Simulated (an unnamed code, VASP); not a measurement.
Two plane-wave programs on TiO2

Contents of POSCAR:

```
TiO2
1.0
    4.5967496901      0.0000000000      0.0000000000
    0.0000000000      4.5967496901      0.0000000000
    0.0000000000      0.0000000000      2.9536714147
Ti O
2 4
Direct
    0.0000000000      0.0000000000      0.1015685084
    0.5000000000      0.5000000000      0.5000000000
    0.3046118010      0.3046118010      0.0000000000
    0.1953881990      0.8046118010      0.5000000000
    0.6953881990      0.6953881990      0.0000000000
    0.8046118010      0.1953881990      0.5000000000
```

Contents of INCAR.step1:

```
SYSTEM = TiO2
  ALGO = Normal
  EDIFF = 1E-4
  ENCUT = 520
  GGA = PE
  ISMEAR = 0
  LASPH = .True.
  LCHARG = .False.
  LREAL = .False.
  LWAVE = .True.
  NBANDS = 33
  NELM = 80
  PREC = Accurate
  SIGMA = 0.05
```

INCAR.step2

```
SYSTEM = TiO2
  ALGO = Normal
  EDIFF = 1E-6
  ENCUT = 520
  ISIF = 2
  ISMEAR = 0
  ISTART = 1
  LASPH = .True.
  LCHARG = .False.
  LMIXTAU = .True.
  LREAL = .False.
  LWAVE = .False.
  METAGGA = R2SCAN
  NBANDS = 33
  NELM = 80
  PREC = Accurate
  SIGMA = 0.05
```

The input KPOINTS:

```
k-points
0
Gamma
  6 6 10
  0 0 0
```

Input for the unnamed code:

```yaml
crystal:
  lattice:
    - [4.5967496901, 0.0, 0.0]
    - [0.0, 4.5967496901, 0.0]
    - [0.0, 0.0, 2.9536714147]
  atoms:
    - { symbol: Ti, position: [0.0, 0.0, 0.1015685084] }
    - { symbol: Ti, position: [0.5, 0.5, 0.5] }
    - { symbol: O, position: [0.304611801, 0.304611801, 0.0] }
    - { symbol: O, position: [0.195388199, 0.804611801, 0.5] }
    - { symbol: O, position: [0.695388199, 0.695388199, 0.0] }
    - { symbol: O, position: [0.804611801, 0.195388199, 0.5] }
basis:
  ecutwfc: 500
kpoints:
  mp_grid: { grid: [6, 6, 10] }
hamiltonian:
  xc: r2scan
scf:
  occupations: { method: gaussian, width: 0.05 }
output:
  forces: true
  stress: true
  eigenvalues: true
```

Alike in both runs: task single point; functional r2SCAN; k mesh 6 × 6 × 10; occupations gaussian, width 0.05 eV; no spin polarisation.

```csv
,VASP,unnamed code
version,VASP 6.6.1,unnamed code
potentials or method,"VASP PAW PBE potentials, release 64 (Ti_sv, O)","scalar-relativistic, plane waves, PAW"
plane-wave cutoff (eV),520,500
valence electrons in the cell,48,48
```

|  | VASP | unnamed code | unnamed code less VASP |
| --- | --- | --- | --- |
| gap on the k mesh at the Fermi level (eV) | 2.59 | 2.58 | -0.010 |
| least direct gap on the mesh (eV) | 2.73 | 2.72 | -0.010 |
| pressure (GPa) | 8.3 | 7.0 | -1.33 |
| traceless stress, the component that is largest in VASP (GPa) | -6.82 | -6.52 | +0.308 |
| rms of the force components (eV/Å) | 1.037 | 0.938 | -0.0984 |

VASP's potentials were made for PBE, not for r2SCAN. Atom by atom the forces differ by 0.101 eV/Å (rms over components).

Time and hardware:

- unnamed code: 56 s of wall time on 1 thread of an Intel Xeon at 2.5 GHz (Skylake/Cascade Lake), started by `dft run input.yaml --threads 1 --pin off --max-ram 2560MiB --backend cpu --events-out ev --progress --plain --runs-dir out`.

Each run was timed once on a host shared with other jobs, which can slow it. A time includes anything else that the run computed. The unnamed code was a development build.
